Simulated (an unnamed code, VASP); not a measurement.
**One calculation of RbCl, two programs**

File INCAR:

```
SYSTEM = RbCl
  PREC = Accurate
  ENCUT = 500
  EDIFF = 1E-6
  ISMEAR = -1
  SIGMA = 0.05
  LREAL = .False.
  LASPH = .True.
  NELM = 120
  ALGO = Normal
  ISIF = 2
  LWAVE = .False.
  LCHARG = .False.
  GGA = PS
  IVDW = 12
  NBANDS = 15
  GGA_COMPAT = .False.
```

The input KPOINTS:

```
Automatic mesh
0
Gamma
  7 7 7
  0 0 0
```

POSCAR

```
RbCl
1.0
    0.0000000000      3.2297513325      3.2297513325
    3.2297513325      0.0000000000      3.2297513325
    3.2297513325      3.2297513325      0.0000000000
Rb Cl
1 1
Direct
    0.0000000000      0.0000000000      0.0000000000
    0.5000000000      0.5000000000      0.5000000000
```

input.yaml

```yaml
crystal:
  lattice:
    - [0.0, 3.2297513325, 3.2297513325]
    - [3.2297513325, 0.0, 3.2297513325]
    - [3.2297513325, 3.2297513325, 0.0]
  atoms:
    - { symbol: Rb, position: [0.0, 0.0, 0.0] }
    - { symbol: Cl, position: [0.5, 0.5, 0.5] }
kpoints:
  mp_grid: { grid: [7, 7, 7] }
scf:
  occupations: { method: fermi_dirac, width: 0.05 }
hamiltonian:
  xc: pbesol
  dispersion: d3bj
  pseudopotentials: { kind: all_electron, lapw: { basis_error: 0.001 } }
output:
  forces: true
  stress: true
  eigenvalues: true
```

Change from the starting cell: volume scaled by 0.96.

Alike in both runs: task single point; functional PBEsol; dispersion D3(BJ); k mesh 7 × 7 × 7; occupations fermi-dirac, width 0.05 eV; no spin polarisation.

```csv
,VASP,unnamed code
version,VASP 6.6.1,unnamed code
potentials or method,"VASP PAW PBE potentials, release 64 (Rb_sv, Cl), cutoff 500 eV","all-electron LAPW, scalar-relativistic"
```

```csv
,VASP,unnamed code,unnamed code less VASP
gap on the k mesh at the Fermi level (eV),5.01,5.01,+0.005
least direct gap on the mesh (eV),5.01,5.01,+0.005
pressure (GPa),-0.3,-0.3,-0.02
```

VASP's potentials were made for PBE, not for PBEsol. The unnamed code ran all-electron here, and VASP with PAW potentials.

Cost of the runs:

|  | VASP | unnamed code |
| --- | --- | --- |
| wall time | not given | 2.8 s |
| run on | 1 core | 1 thread |
| processor | AMD EPYC 7R13 | Arm Neoverse V2 |
| launch command | `mpirun -np 1 vasp_std > vasp.out` | `dft run input.yaml --threads 1 --pin off --max-ram 3072MiB --backend cpu --events-out ev --progress --plain --runs-dir out` |

Each time is that of a single run on a host shared with other jobs, which can slow it. A run may also have computed things that aren't shown. The unnamed code was a development build. These times show the scale of the cost.
